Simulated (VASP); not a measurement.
# Al7CrO12 (P1) in VASP: single point with PBEsol+U

Aim: the single point of Al7CrO12 with PBEsol+U.

Program: VASP 6.6.1. These are calculated values, not measurements. Logs are shortened: lines on timing, memory, paths and dates and some standing lists are left out, and cuts for length are marked.

**1. The cell of the first run**

The typed cell holds 20 atoms: a = 10.253 Å, b = 5.127 Å, c = 5.127 Å, α = 55.25°, β = 55.25°, γ = 55.25°.

**2. Single point, PBEsol+U**

Input file INCAR:

```
PREC = Accurate ; ENCUT = 520
EDIFF = 1E-6 ; ISMEAR = 0
SIGMA = 0.05 ; LREAL = Auto
LASPH = T ; NELM = 150
ALGO = Normal ; ISIF = 2
LWAVE = F ; LCHARG = F
LMAXMIX = 4 ; LDAU = T
LDAUTYPE = 2 ; LDAUL = 2 -1 -1
LDAUU = 3 0 0 ; LDAUJ = 0 0 0
LDAUPRINT = 1 ; GGA = PS
NBANDS = 68
```

Input file KPOINTS:

```
Automatic mesh
0
Gamma
  2 4 4
```

Input file POSCAR:

```
Al7CrO12
1.0
    4.7540000000      2.7447232000      8.6600000000
   -2.3770000000      1.3723616000      4.3300000000
    0.0000000000     -2.7447232000      4.3300000000
Cr Al O
1 7 12
Direct
    0.4248310066      0.8488766776      0.8501503514
    0.9261875480      0.8534753012      0.8518871687
    0.3227087651      0.6488884542      0.6480186867
    0.8255244505      0.6475215237      0.6482828927
    0.0725118515      0.1524905310      0.1493927081
    0.5763630569      0.1452832027      0.1485898822
    0.1737811745      0.3537084674      0.3531194136
    0.6780776672      0.3497543676      0.3505419022
    0.0281003949      0.4447750869      0.7501063195
    0.5291945556      0.4333526710      0.7528369475
    0.3755754573      0.0571457971      0.4337800882
    0.8758257150      0.0572420577      0.4445615115
    0.2163773020      0.7542289390      0.0586881062
    0.7226610100      0.7486908988      0.0559724570
    0.4737356574      0.5417637100      0.2642267069
    0.9706561688      0.5588841776      0.2506795989
    0.1246017287      0.9458468636      0.5554653959
    0.6331118508      0.9427087734      0.5450319803
    0.2709823277      0.2638269363      0.9479052883
    0.7791923115      0.2515355631      0.9407625942
```

Potentials or basis: VASP PAW PBE potentials, release 64 (Cr_pv, Al, O).

Run with:

```console
> cat potpaw_PBE.64/Cr_pv/POTCAR potpaw_PBE.64/Al/POTCAR potpaw_PBE.64/O/POTCAR > POTCAR
> mpirun -np 1 vasp_std > vasp.out
```

OUTCAR:

```text
PREC = Accurate
   ENCUT = 520
   EDIFF = 1E-6
   ISMEAR = 0
   LREAL = Auto
   LASPH = T
   NELM = 150
   ISIF = 2
   GGA = PS

 ion  position               nearest neighbor table
   1  0.425  0.849  0.850-  15 1.93  18 1.93  19 1.94  13 1.98  10 1.98  11 1.99   3 2.63   6 2.78
                             6 2.79   5 2.80   3 3.23   3 3.24   4 3.25
   2  0.926  0.853  0.852-  20 1.85  17 1.85  16 1.85  12 1.96   9 1.97  14 1.97   4 2.65   6 2.77
                             5 2.78   5 2.78   3 3.20   4 3.21   4 3.22
   3  0.323  0.649  0.648-  19 1.83  15 1.83  17 1.85  11 1.97  13 1.98  10 1.99   1 2.63   7 2.79
                             7 2.79   8 2.81   2 3.20   1 3.23   1 3.24
   4  0.826  0.648  0.648-  18 1.83  16 1.84  20 1.85   9 1.96  14 1.96  12 1.97   2 2.65   7 2.76
                             8 2.78   8 2.78   2 3.21   2 3.22   1 3.25
   5  0.073  0.152  0.149-  12 1.84  13 1.85   9 1.85  19 1.95  16 1.96  17 1.96   7 2.63   2 2.78
                             2 2.78   1 2.80   8 3.20   7 3.22   7 3.23
   6  0.576  0.145  0.149-  10 1.85  14 1.85  11 1.86  18 1.95  15 1.95  20 1.96   8 2.64   2 2.77
                             1 2.78   1 2.79   8 3.22   8 3.23   7 3.25
   7  0.174  0.354  0.353-   9 1.85  13 1.85  11 1.85  19 1.93  17 1.96  16 1.96   5 2.63   4 2.76
                             3 2.79   3 2.79   5 3.22   5 3.23   6 3.25
   8  0.678  0.350  0.351-  12 1.85  14 1.85  10 1.85  18 1.94  15 1.94  20 1.97   6 2.64   4 2.78
                             4 2.78   3 2.81   5 3.20   6 3.22   6 3.23
   9  0.028  0.445  0.750-   7 1.85   5 1.85   4 1.96   2 1.97
  10  0.529  0.433  0.753-   6 1.85   8 1.85   1 1.98   3 1.99
  11  0.376  0.057  0.434-   7 1.85   6 1.86   3 1.97   1 1.99
  12  0.876  0.057  0.445-   5 1.84   8 1.85   2 1.96   4 1.97
  13  0.216  0.754  0.059-   7 1.85   5 1.85   3 1.98   1 1.98
  14  0.723  0.749  0.056-   6 1.85   8 1.85   4 1.96   2 1.97
  15  0.474  0.542  0.264-   3 1.83   1 1.93   8 1.94   6 1.95
  16  0.971  0.559  0.251-   4 1.84   2 1.85   5 1.96   7 1.96
  17  0.125  0.946  0.555-   3 1.85   2 1.85   7 1.96   5 1.96
  18  0.633  0.943  0.545-   4 1.83   1 1.93   8 1.94   6 1.95
  19  0.271  0.264  0.948-   3 1.83   7 1.93   1 1.94   5 1.95
  20  0.779  0.252  0.941-   4 1.85   2 1.85   6 1.96   8 1.97

  LATTYP: Found a base centered monoclinic cell.
 ALAT       =     9.0845531184
 B/A-ratio  =     0.5233058759
 C/A-ratio  =     0.9063923615
 COS(beta)  =    -0.3021307872

  Lattice vectors:

 A1 = (  -2.3770000000,   1.3723616000,   4.3300000000)
 A2 = (   0.0000000000,  -2.7447232000,   4.3300000000)
 A3 = (   7.1310000000,   4.1170848000,   0.0000000000)

Analysis of symmetry for initial positions (statically):
=====================================================================
 Subroutine PRICEL returns:
 Original cell was already a primitive cell.

 Routine SETGRP: Setting up the symmetry group for a
 base centered monoclinic supercell.

 Subroutine GETGRP returns: Found  1 space group operations
 (whereof  1 operations were pure point group operations)
 out of a pool of  4 trial point group operations.

The static configuration has the point symmetry C_1 .

Analysis of symmetry for dynamics (positions and initial velocities):
=====================================================================
 Subroutine PRICEL returns:
 Original cell was already a primitive cell.

 Routine SETGRP: Setting up the symmetry group for a
 base centered monoclinic supercell.

 Subroutine GETGRP returns: Found  1 space group operations
 (whereof  1 operations were pure point group operations)
 out of a pool of  4 trial point group operations.

The dynamic configuration has the point symmetry C_1 .

 Subroutine INISYM returns: Found  1 space group operations
 (whereof  1 operations are pure point group operations),
 and found     1 'primitive' translations

----------------------------------------------------------------------------------------

[... 142 lines left out ...]
   EDIFF  = 0.1E-05   stopping-criterion for ELM
   LREAL  =      T    real-space projection
   EDIFFG = 0.1E-04   stopping-criterion for IOM
   NSW    =      0    number of steps for IOM
   IBRION =     -1    ionic relax: 0-MD 1-quasi-New 2-CG
   NFREE  =      0    steps in history (QN), initial steepest desc. (CG)
   ISIF   =      2    stress and relaxation
   ISYM   =      2    0-nonsym 1-usesym 2-fastsym
   POTIM  = 0.5000    time-step for ionic-motion
   TEBEG  =    0.0;   TEEND  =   0.0 temperature during run
   PSTRESS=    0.0 pullay stress
   NELECT =     105.0000    total number of electrons
   NUPDOWN=      -1.0000    fix difference up-down
   EMIN   =  10.00;   EMAX   =-10.00  energy-range for DOS
   EFERMI =   0.00;   METHOD = LEGACY
   ISMEAR =     0;   SIGMA  =   0.05  broadening in eV -4-tet -1-fermi 0-gaus
   EFERMI_NEDOS =   21; number of points for ismear=-14 and -15
   IALGO  =     38    algorithm
   IMIX   =      4    mixing-type and parameters
     AMIX     =   0.40;   BMIX     =  1.00
     AMIX_MAG =   1.60;   BMIX_MAG =  1.00
  volume/ion in A,a.u.               =       8.47        57.19
  Fermi-wavevector in a.u.,A,eV,Ry     =   1.395561  2.637229 26.498595  1.947592
  Thomas-Fermi vector in A             =   2.519001
   LORBIT       =      0    0 simple, 1 ext, 2 COOP (PROOUT), +10 PAW based schemes
 LDA+U is selected, type is set to LDAUTYPE =  2
   angular momentum for each species LDAUL =     2   -1   -1
   U (eV)           for each species LDAUU =   3.0  0.0  0.0
   J (eV)           for each species LDAUJ =   0.0  0.0  0.0
   GGA     = PS    functional components
   LHFCALC =     F    Hartree Fock is set to
   AEXX    =    0.0000 exact exchange contribution
   IVDW    =     0    specifies the selected vdW correction
   LEPSILON=     F    determine dielectric tensor
   LRPA    =     F    only Hartree local field effects (RPA)
 non-spin polarized calculation
 Gauss-broadening in eV      SIGMA  =   0.05
  energy-cutoff  :      520.00
  volume of cell :      169.50
 maximum number of plane-waves:      4578
 NGX is ok and might be reduce to    80
   NGX = 39   NGY = 19   NGZ = 19

atom =   1  type =  1  l = 2

 onsite density matrix

spin component  1

  0.6274 -0.3133 -0.0299 -0.0021 -0.0709
 -0.3133  0.5513  0.0357  0.0135  0.0659
 -0.0299  0.0357  0.1203  0.0702  0.0646
 -0.0021  0.0135  0.0702  0.4333  0.1284
 -0.0709  0.0659  0.0646  0.1284  0.3595

spin component  2

  0.6274 -0.3133 -0.0299 -0.0021 -0.0709
 -0.3133  0.5513  0.0357  0.0135  0.0659
 -0.0299  0.0357  0.1203  0.0702  0.0646
 -0.0021  0.0135  0.0702  0.4333  0.1284
 -0.0709  0.0659  0.0646  0.1284  0.3595

 occupancies and eigenvectors

  o =  0.0977  v = -0.0066  0.0451 -0.9761  0.1419  0.1583  0.0000  0.0000  0.0000  0.0000  0.0000      0.0000  0.0000  0.0000  0.0000  0.0000  0.0000  0.0000  0.0000  0.0000  0.0000
  o =  0.0977  v =  0.0000  0.0000  0.0000  0.0000  0.0000 -0.0066  0.0451 -0.9761  0.1419  0.1583      0.0000  0.0000  0.0000  0.0000  0.0000  0.0000  0.0000  0.0000  0.0000  0.0000
  o =  0.2547  v =  0.1854  0.0422  0.0435 -0.5844  0.7877  0.0000  0.0000  0.0000  0.0000  0.0000      0.0000  0.0000  0.0000  0.0000  0.0000  0.0000  0.0000  0.0000  0.0000  0.0000
  o =  0.2547  v =  0.0000  0.0000  0.0000  0.0000  0.0000  0.1854  0.0422  0.0435 -0.5844  0.7877      0.0000  0.0000  0.0000  0.0000  0.0000  0.0000  0.0000  0.0000  0.0000  0.0000
  o =  0.2739  v =  0.0000  0.0000  0.0000  0.0000  0.0000  0.6389  0.7524  0.0148  0.0578 -0.1486      0.0000  0.0000  0.0000  0.0000  0.0000  0.0000  0.0000  0.0000  0.0000  0.0000
  o =  0.2739  v =  0.6389  0.7524  0.0148  0.0578 -0.1486  0.0000  0.0000  0.0000  0.0000  0.0000      0.0000  0.0000  0.0000  0.0000  0.0000  0.0000  0.0000  0.0000  0.0000  0.0000
  o =  0.5366  v =  0.0000  0.0000  0.0000  0.0000  0.0000  0.1665 -0.0989  0.1977  0.7926  0.5433      0.0000  0.0000  0.0000  0.0000  0.0000  0.0000  0.0000  0.0000  0.0000  0.0000
  o =  0.5366  v =  0.1665 -0.0989  0.1977  0.7926  0.5433  0.0000  0.0000  0.0000  0.0000  0.0000      0.0000  0.0000  0.0000  0.0000  0.0000  0.0000  0.0000  0.0000  0.0000  0.0000
  o =  0.9287  v =  0.0000  0.0000  0.0000  0.0000  0.0000 -0.7278  0.6483  0.0781  0.0819  0.1931      0.0000  0.0000  0.0000  0.0000  0.0000  0.0000  0.0000  0.0000  0.0000  0.0000
  o =  0.9287  v = -0.7278  0.6483  0.0781  0.0819  0.1931  0.0000  0.0000  0.0000  0.0000  0.0000      0.0000  0.0000  0.0000  0.0000  0.0000  0.0000  0.0000  0.0000  0.0000  0.0000

 number of electron     105.0000009 magnetization

 Free energy of the ion-electron system (eV)
  ---------------------------------------------------
  ext. energy  EPLUGINS =         0.00000000
  ---------------------------------------------------
  free energy    TOTEN  =      -155.47293279 eV

  energy without entropy =     -155.45781067  energy(sigma->0) =     -155.46537173

 E-fermi :   8.8282     XC(G=0): -12.1114

 val. band max:        8.8172360585   @ k =   0.0000   0.2500   0.0000
 cond. band min:       8.8417938442   @ k =   0.0000  -0.2500   0.5000
 fundamental gap:      0.0245577858
 Fermi energy:         8.8281800769

 k-point     1 :       0.0000    0.0000    0.0000
  band No.  band energies     occupation
      1     -35.5107      2.00000
      2     -34.6325      2.00000
      3     -34.1267      2.00000
      4     -13.1322      2.00000
      5     -11.9943      2.00000
      6     -11.8957      2.00000
[... 1329 lines left out ...]
     63      17.0357      0.00000
     64      17.2574      0.00000
 [bands above 64 left out]

------------------------ aborting loop because EDIFF is reached ----------------------------------------

  FORCE on cell =-STRESS in cart. coord.  units (eV):
  Direction    XX          YY          ZZ          XY          YZ          ZX
  --------------------------------------------------------------------------------------
  -------------------------------------------------------------------------------------
  Total        8.2025803      7.0190350      6.6433632      0.2844177      0.2102743      0.2079362
  in kB       77.5343569     66.3469718     62.7959592      2.6884398      1.9876037      1.9655031
  external PRESSURE =      68.8924293 kB  Pullay stress =       0.0000000 kB

 VOLUME and BASIS-vectors are now :
 -----------------------------------------------------------------------------
  energy-cutoff  :      520.00
  volume of cell :      169.50
      direct lattice vectors                 reciprocal lattice vectors
     4.754000000  2.744723200  8.660000000     0.105174590  0.060722577  0.038491147
    -2.377000000  1.372361600  4.330000000    -0.210349180  0.121445155  0.076982294
     0.000000000 -2.744723200  4.330000000     0.000000000 -0.242890309  0.076982294

 POSITION                                       TOTAL-FORCE (eV/Angst)
 -----------------------------------------------------------------------------------
      0.00187     -0.00242     11.03582         0.111034     -0.027630      0.699433
      2.37438      1.37521     15.40500         0.013893      0.013009      0.008595
     -0.00825     -0.00238      8.41027        -0.046729      0.026333     -0.233975
      2.38538      1.37511     12.75987         0.040447      0.003918      0.010744
     -0.01775     -0.00174      1.93511         0.102488     -0.011896      0.046303
      2.39469      1.37350      6.26377        -0.083389     -0.126254     -0.023304
[... 12 lines left out ...]
      0.66113     -1.49590      7.59351        -0.011663      0.209215     -0.088499
      3.10638     -0.09827     11.91046         0.002494      0.000595      0.005047
 -----------------------------------------------------------------------------------
    total drift:                                0.002715     -0.000553     -0.002320

  FREE ENERGIE OF THE ION-ELECTRON SYSTEM (eV)
  ---------------------------------------------------
  free  energy   TOTEN  =      -155.4729327906 eV

  energy  without entropy=     -155.4578106706  energy(sigma->0) =     -155.46537173
```

Run time: 28 min. Hardware: 1 thread of AMD EPYC 7R13 (Zen 3), shared host; peak memory 0.39 GiB.

Results:

- Free energy: -155.4729 eV
- Pressure: 6.9 GPa
- Largest force: 0.709 eV/Å
- Band gap on the k mesh: zero (an odd number of electrons rules out a gap without spin polarisation)

Forces in eV/Å, atoms in the order of the input:
```
Cr   0.111 -0.028  0.699
Al   0.014  0.013  0.009
Al  -0.047  0.026 -0.234
Al   0.040  0.004  0.011
Al   0.102 -0.012  0.046
Al  -0.083 -0.126 -0.023
Al  -0.006 -0.043 -0.051
Al   0.048 -0.004  0.077
O   -0.002  0.000  0.033
O    0.043  0.078 -0.141
O   -0.132 -0.068 -0.090
O    0.003 -0.023 -0.005
O    0.030  0.002 -0.086
O    0.000  0.012 -0.008
O   -0.090  0.177 -0.161
O   -0.018 -0.017 -0.019
O   -0.028 -0.012  0.012
O    0.023 -0.189  0.014
O   -0.012  0.209 -0.088
O    0.002  0.001  0.005
```

Eigenvalues of the final occupation matrices:
| site | spin | trace | eigenvalues |
| --- | --- | --- | --- |
| site 1 d | 1 | 2.09 | 0.10 0.25 0.27 0.54 0.93 |
| site 1 d | 2 | 2.09 | 0.10 0.25 0.27 0.54 0.93 |

Caveat: the k points lie up to 0.40 Å⁻¹ apart, too coarse for converged energies and pressures of a metal; the PAW data sets were made with another functional, which shifts forces and pressure a little; an odd number of electrons without spin polarisation forces a metal; a magnetic or distorted state may lie lower; the run has no spin polarisation; U without spin polarisation on a metal has little footing. Spin polarisation is off, so any magnetic state and its effect on volume and gap are missing.

The gap in the log of VASP goes by the Fermi energy; the results here count the filled bands.